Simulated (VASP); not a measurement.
# MnSb (P6_3/mmc) in VASP: notebook

Runs on MnSb. Level: PBEsol. Tasks: single point.

Program: VASP 6.6.1. These are calculated values, not measurements. Logs are shortened: lines on timing, memory, paths and dates and some standing lists are left out, and cuts for length are marked.

## 1. The cell of the first run

Symmetry: P6_3/mmc, No. 194, hexagonal system. Conventional cell: a = 4.284 Å, b = 4.284 Å, c = 5.967 Å, α = 90.00°, β = 90.00°, γ = 120.00°. Mn (site symmetry -3m) has 6 Sb at 2.89 Å and 2 Mn at 2.98 Å within 3.8 Å. Sb (site symmetry -6m2) has 6 Mn at 2.89 Å and 6 Sb at 3.88 Å within 3.9 Å.

## 2. Single point, PBEsol, collinear spin, ferromagnetic start (23.71 Å³/atom)

File INCAR:

```
SYSTEM = MnSb
  ALGO = Normal
  EDIFF = 1E-6
  ENCUT = 520
  GGA = PS
  ISIF = 2
  ISMEAR = -1
  ISPIN = 2
  LASPH = .TRUE.
  LCHARG = .FALSE.
  LMAXMIX = 4
  LORBIT = 11
  LREAL = .FALSE.
  LWAVE = .FALSE.
  MAGMOM = 4 4 0 0
  NBANDS = 30
  NELM = 150
  PREC = Accurate
  SIGMA = 0.1
```

File KPOINTS:

```
k-points
0
G
  9 9 6
  0 0 0
```

File POSCAR:

```
MnSb
1.0
    4.2839624791      0.0000000000      0.0000000000
   -2.1419812396      3.7100203358      0.0000000000
    0.0000000000      0.0000000000      5.9665790673
Mn Sb
2 2
Direct
    0.0000000000      0.0000000000      0.0000000000
    0.0000000000      0.0000000000      0.5000000000
    0.3333333333      0.6666666667      0.2500000000
    0.6666666667      0.3333333333      0.7500000000
```

Potentials or basis: VASP PAW PBE potentials, release 64 (Mn_pv, Sb).

Started as:

```sh
$ cat potpaw_PBE.64/Mn_pv/POTCAR potpaw_PBE.64/Sb/POTCAR > POTCAR
$ mpirun -np 1 vasp_std > vasp.out
```

OUTCAR:

```text
SYSTEM = MnSb
   EDIFF = 1E-6
   ENCUT = 520
   GGA = PS
   ISIF = 2
   ISMEAR = -1
   ISPIN = 2
   LASPH = .TRUE.
   LORBIT = 11
   LREAL = .FALSE.
   NELM = 150
   PREC = Accurate

 ion  position               nearest neighbor table
   1  0.000  0.000  0.000-   3 2.89   4 2.89   4 2.89   3 2.89   4 2.89   3 2.89   2 2.98   2 2.98

   2  0.000  0.000  0.500-   3 2.89   4 2.89   4 2.89   3 2.89   4 2.89   3 2.89   1 2.98   1 2.98

   3  0.333  0.667  0.250-   1 2.89   2 2.89   1 2.89   2 2.89   1 2.89   2 2.89
   4  0.667  0.333  0.750-   1 2.89   2 2.89   1 2.89   2 2.89   1 2.89   2 2.89

  LATTYP: Found a hexagonal cell.
 ALAT       =     4.2839624791
 C/A-ratio  =     1.3927710843

  Lattice vectors:

 A1 = (   4.2839624791,   0.0000000000,   0.0000000000)
 A2 = (  -2.1419812396,   3.7100203358,   0.0000000000)
 A3 = (   0.0000000000,   0.0000000000,   5.9665790673)

Analysis of symmetry for initial positions (statically):
=====================================================================
 Subroutine PRICEL returns:
 Original cell was already a primitive cell.

 Routine SETGRP: Setting up the symmetry group for a
 hexagonal supercell.

 Subroutine GETGRP returns: Found 24 space group operations
 (whereof 12 operations were pure point group operations)
 out of a pool of 24 trial point group operations.

The static configuration has the point symmetry D_3d.
 The point group associated with its full space group is D_6h.

Analysis of symmetry for dynamics (positions and initial velocities):
=====================================================================
 Subroutine PRICEL returns:
 Original cell was already a primitive cell.

 Routine SETGRP: Setting up the symmetry group for a
 hexagonal supercell.

 Subroutine GETGRP returns: Found 24 space group operations
 (whereof 12 operations were pure point group operations)
 out of a pool of 24 trial point group operations.

The dynamic configuration has the point symmetry D_3d.
 The point group associated with its full space group is D_6h.

Analysis of structural, dynamic, and magnetic symmetry:
=====================================================================
 Subroutine PRICEL returns:
 Original cell was already a primitive cell.

 Routine SETGRP: Setting up the symmetry group for a
 hexagonal supercell.

 Subroutine GETGRP returns: Found 24 space group operations
 (whereof 12 operations were pure point group operations)
 out of a pool of 24 trial point group operations.

The overall configuration has the point symmetry D_3d.
 The point group associated with its full space group is D_6h.

 Subroutine INISYM returns: Found 24 space group operations
 (whereof 12 operations are pure point group operations),
 and found     1 'primitive' translations

----------------------------------------------------------------------------------------

                                     Primitive cell

  volume of cell :      94.8303

  direct lattice vectors                    reciprocal lattice vectors
     4.283962479  0.000000000  0.000000000     0.233428748  0.134770151  0.000000000
    -2.141981240  3.710020336  0.000000000     0.000000000  0.269540302  0.000000000
     0.000000000  0.000000000  5.966579067     0.000000000  0.000000000  0.167600226

  length of vectors
     4.283962479  4.283962479  5.966579067     0.269540302  0.269540302  0.167600226

  position of ions in fractional coordinates (direct lattice)
     0.000000000  0.000000000  0.000000000
     0.000000000  0.000000000  0.500000000
     0.333333333  0.666666667  0.250000000
     0.666666667  0.333333333  0.750000000

  ion indices of the primitive-cell ions
   primitive index   ion index
                 1           1
                 2           2
                 3           3
                 4           4

----------------------------------------------------------------------------------------

 KPOINTS: k-points

Automatic generation of k-mesh.
 Grid dimensions read from file:
 generate k-points for:    9    9    6

 Generating k-lattice:

  Cartesian coordinates                     Fractional coordinates (reciprocal lattice)
     0.025936528  0.014974461  0.000000000     0.111111111  0.000000000  0.000000000
     0.000000000  0.029948922  0.000000000     0.000000000  0.111111111  0.000000000
     0.000000000  0.000000000  0.027933371     0.000000000  0.000000000  0.166666667

  Length of vectors
     0.029948922  0.029948922  0.027933371

  Shift w.r.t. Gamma in fractional coordinates (k-lattice)
     0.000000000  0.000000000  0.000000000

 Subroutine IBZKPT returns following result:
 ===========================================

 Found     48 irreducible k-points:

 Following reciprocal coordinates:
            Coordinates               Weight
  0.000000  0.000000  0.000000      1.000000
  0.111111  0.000000  0.000000      6.000000
  0.222222  0.000000  0.000000      6.000000
  0.333333  0.000000  0.000000      6.000000
  0.444444  0.000000  0.000000      6.000000
  0.111111  0.111111  0.000000      6.000000
[... 16 lines left out ...]
  0.333333  0.222222  0.166667     24.000000
  0.333333  0.333333  0.166667      4.000000
 [... further k-points ...]
   k-points           NKPTS =     48   k-points in BZ     NKDIM =     48   number of bands    NBANDS=     30
   number of dos      NEDOS =    301   number of ions     NIONS =      4
   total plane-waves  NPLWV =  49152
   dimension x,y,z NGX =    32 NGY =   32 NGZ =   48
   dimension x,y,z NGXF=    64 NGYF=   64 NGZF=   96
   ions per type =               2   2
   NGX,Y,Z   is equivalent  to a cutoff of  12.42, 12.42, 13.37 a.u.
   NGXF,Y,Z  is equivalent  to a cutoff of  24.84, 24.84, 26.75 a.u.
 SYSTEM =  MnSb
   PREC   = accura    normal or accurate (medium, high low for compatibility)
   ISTART =      0    job   : 0-new  1-cont  2-samecut
   ICHARG =      2    charge: 1-file 2-atom 10-const
   ISPIN  =      2    spin polarized calculation?
   LNONCOLLINEAR =      F non collinear calculations
   LSORBIT =      F    spin-orbit coupling
   LASPH  =      T    aspherical Exc in radial PAW
   ENCUT  =  520.0 eV  38.22 Ry    6.18 a.u.   7.97  7.97 11.09*2*pi/ulx,y,z
   NELM   =    150;   NELMIN=  2; NELMDL= -5     # of ELM steps
   EDIFF  = 0.1E-05   stopping-criterion for ELM
   LREAL  =      F    real-space projection
   EDIFFG = 0.1E-04   stopping-criterion for IOM
   NSW    =      0    number of steps for IOM
   IBRION =     -1    ionic relax: 0-MD 1-quasi-New 2-CG
   NFREE  =      0    steps in history (QN), initial steepest desc. (CG)
   ISIF   =      2    stress and relaxation
   ISYM   =      2    0-nonsym 1-usesym 2-fastsym
   POTIM  = 0.5000    time-step for ionic-motion
   TEBEG  =    0.0;   TEEND  =   0.0 temperature during run
   PSTRESS=    0.0 pullay stress
   NELECT =      36.0000    total number of electrons
   NUPDOWN=      -1.0000    fix difference up-down
   EMIN   =  10.00;   EMAX   =-10.00  energy-range for DOS
   EFERMI =   0.00;   METHOD = LEGACY
   ISMEAR =    -1;   SIGMA  =   0.10  broadening in eV -4-tet -1-fermi 0-gaus
   EFERMI_NEDOS =   21; number of points for ismear=-14 and -15
   IALGO  =     38    algorithm
   IMIX   =      4    mixing-type and parameters
     AMIX     =   0.40;   BMIX     =  1.00
     AMIX_MAG =   1.60;   BMIX_MAG =  1.00
  volume/ion in A,a.u.               =      23.71       159.99
  Fermi-wavevector in a.u.,A,eV,Ry     =   1.185386  2.240055 19.118098  1.405141
  Thomas-Fermi vector in A             =   2.321581
   LORBIT       =     11    0 simple, 1 ext, 2 COOP (PROOUT), +10 PAW based schemes
   GGA     = PS    functional components
   LHFCALC =     F    Hartree Fock is set to
   AEXX    =    0.0000 exact exchange contribution
   IVDW    =     0    specifies the selected vdW correction
   LEPSILON=     F    determine dielectric tensor
   LRPA    =     F    only Hartree local field effects (RPA)
 spin polarized calculation
  energy-cutoff  :      520.00
  volume of cell :       94.83
 maximum number of plane-waves:      2577
 NGX is ok and might be reduce to    32

 number of electron      35.9999998 magnetization       7.1483861

 Free energy of the ion-electron system (eV)
  ---------------------------------------------------
  ext. energy  EPLUGINS =         0.00000000
  ---------------------------------------------------
  free energy    TOTEN  =       -27.79358125 eV

  energy without entropy =      -27.71808393  energy(sigma->0) =      -27.75583259

 E-fermi :   6.4516     XC(G=0): -10.2994

 val. band max:        6.4445254158   @ k =   0.1111   0.0000   0.0000
 cond. band min:       6.4532802221   @ k =   0.1111   0.1111   0.3333
 fundamental gap:      0.0087548062
 Fermi energy:         6.4516008714

 spin component 1

 k-point     1 :       0.0000    0.0000    0.0000
  band No.  band energies     occupation
      1     -43.4725      1.00000
      2     -43.4725      1.00000
      3     -43.4674      1.00000
      4     -43.4674      1.00000
      5     -43.3042      1.00000
      6     -43.2488      1.00000
[... 781 lines left out ...]
     29      14.2101      0.00000
     30      14.2826      0.00000

 [... further k-points ...]

 spin component 2

 k-point     1 :       0.0000    0.0000    0.0000
  band No.  band energies     occupation
      1     -39.6500      1.00000
      2     -39.6500      1.00000
      3     -39.6438      1.00000
      4     -39.6438      1.00000
      5     -39.5979      1.00000
      6     -39.5314      1.00000
[... 781 lines left out ...]
     29      14.4744      0.00000
     30      14.8534      0.00000

 [... further k-points ...]

------------------------ aborting loop because EDIFF is reached ----------------------------------------

  FORCE on cell =-STRESS in cart. coord.  units (eV):
  Direction    XX          YY          ZZ          XY          YZ          ZX
  --------------------------------------------------------------------------------------
  -------------------------------------------------------------------------------------
  Total       -5.8209419     -5.8209419     -6.1813676      0.0000000     -0.0000000      0.0000000
  in kB      -98.3459538    -98.3459538   -104.4354167      0.0000000     -0.0000000      0.0000000
  external PRESSURE =    -100.3757747 kB  Pullay stress =       0.0000000 kB

 VOLUME and BASIS-vectors are now :
 -----------------------------------------------------------------------------
  energy-cutoff  :      520.00
  volume of cell :       94.83
      direct lattice vectors                 reciprocal lattice vectors
     4.283962479  0.000000000  0.000000000     0.233428748  0.134770151  0.000000000
    -2.141981240  3.710020336  0.000000000     0.000000000  0.269540302  0.000000000
     0.000000000  0.000000000  5.966579067     0.000000000  0.000000000  0.167600226

 POSITION                                       TOTAL-FORCE (eV/Angst)
 -----------------------------------------------------------------------------------
      0.00000      0.00000      0.00000        -0.000000      0.000000      0.000000
      0.00000      0.00000      2.98329        -0.000000      0.000000      0.000000
     -0.00000      2.47335      1.49164        -0.000000      0.000000      0.000000
      2.14198      1.23667      4.47493         0.000000     -0.000000     -0.000000
 -----------------------------------------------------------------------------------
    total drift:                                0.000000     -0.000000      0.000000

  FREE ENERGIE OF THE ION-ELECTRON SYSTEM (eV)
  ---------------------------------------------------
  free  energy   TOTEN  =       -27.7935812523 eV

  energy  without entropy=      -27.7180839329  energy(sigma->0) =      -27.75583259

 total charge

# of ion       s       p       d       tot
------------------------------------------
    1        0.261   6.179   4.978  11.419
    2        0.261   6.179   4.978  11.419
    3        1.155   1.218   0.030   2.404
    4        1.155   1.218   0.030   2.404
--------------------------------------------------
tot          2.833  14.793  10.018  27.645

 magnetization (x)

# of ion       s       p       d       tot
------------------------------------------
    1        0.038   0.024   3.558   3.620
    2        0.038   0.024   3.558   3.620
    3        0.015  -0.156   0.005  -0.136
    4        0.015  -0.156   0.005  -0.136
--------------------------------------------------
tot          0.107  -0.264   7.125   6.968
```

Run time: 88 s. Hardware: 1 thread of Intel Xeon 6975P-C (Granite Rapids), shared host; peak memory 0.37 GiB.

What came out:

- Free energy: -27.7936 eV
- Pressure: -10.0 GPa
- Net moment: 7.15 μB per cell
- Site moments: Mn +3.62; Sb -0.14 μB
- Valence electrons inside the program's atomic spheres: Mn 11.42; Sb 2.40

Levels at points of the mesh, in eV from the Fermi level:
Spin up:
```csv
k point,band 20,band 21,band 22,band 23,band 24,band 25
"(0.00, 0.00, 0.00)",0.37,0.37,1.87,1.87,2.30,2.74
"(0.00, 0.00, 0.50)",-0.89,1.40,1.40,1.40,1.40,4.02
```
Spin down:
```csv
k point,band 10,band 11,band 12,band 13,band 14,band 15,band 16,band 17,band 18,band 19
"(0.00, 0.00, 0.00)",-2.11,-2.11,-0.62,0.20,0.20,0.44,0.44,0.47,0.47,1.45
"(0.00, 0.00, 0.50)",-1.84,-1.38,-1.38,-1.38,-1.38,0.66,0.66,0.66,0.66,0.73
```

Caveat: the cell stands under tension; the PAW data sets were made with another functional, which shifts forces and pressure a little; spin-orbit coupling is left out, which moves the levels of the heavy elements; the run started ferromagnetic, and an antiferromagnetic order may lie lower in energy.

## 3. Single point, PBEsol, collinear spin, ferromagnetic start (23.71 Å³/atom)

File INCAR:

```
ALGO = Normal
EDIFF = 1E-7
ENCUT = 520
GGA = PS
ISIF = 2
ISMEAR = -1
ISPIN = 2
LASPH = T
LCHARG = F
LMAXMIX = 4
LORBIT = 11
LREAL = F
LWAVE = F
MAGMOM = 4 4 0 0
NBANDS = 30
NELM = 150
PREC = Accurate
SIGMA = 0.1
```

File KPOINTS:

```
k-points
0
Gamma
  9 9 6
```

POSCAR is that of step 2.

Potentials or basis: VASP PAW PBE potentials, release 64 (Mn_pv, Sb).

Started as:

```sh
$ cat potpaw_PBE.64/Mn_pv/POTCAR potpaw_PBE.64/Sb/POTCAR > POTCAR
$ mpirun -np 1 vasp_std > vasp.out
```

It took 99 s on 1 thread of Intel Xeon 6975P-C (Granite Rapids), shared host; peak memory 0.37 GiB.

The run converged. Its results:

- Free energy: -27.7936 eV
- Pressure: -10.0 GPa
- Net moment: 7.15 μB per cell
- Site moments: Mn +3.62; Sb -0.14 μB
- Valence electrons inside the program's atomic spheres: Mn 11.42; Sb 2.40

Stress tensor (GPa, compression positive):
```
 -9.84   0.00   0.00
  0.00  -9.84   0.00
  0.00   0.00 -10.45
```

Levels at points of the mesh, in eV from the Fermi level:
Spin up:
```csv
k point,band 20,band 21,band 22,band 23,band 24,band 25
"(0.00, 0.00, 0.00)",0.37,0.37,1.87,1.87,2.30,2.74
"(0.00, 0.00, 0.50)",-0.89,1.40,1.40,1.40,1.40,4.02
```
Spin down:
```
           k point  band 12  band 13  band 14  band 15  band 16  band 17
(0.00, 0.00, 0.00)    -0.62     0.20     0.20     0.44     0.44     0.47
(0.00, 0.00, 0.50)    -1.38    -1.38    -1.38     0.66     0.66     0.66
```

Caveat: the cell stands under tension; the PAW data sets were made with another functional, which shifts forces and pressure a little; spin-orbit coupling is left out, which moves the levels of the heavy elements; the run started ferromagnetic, and an antiferromagnetic order may lie lower in energy.
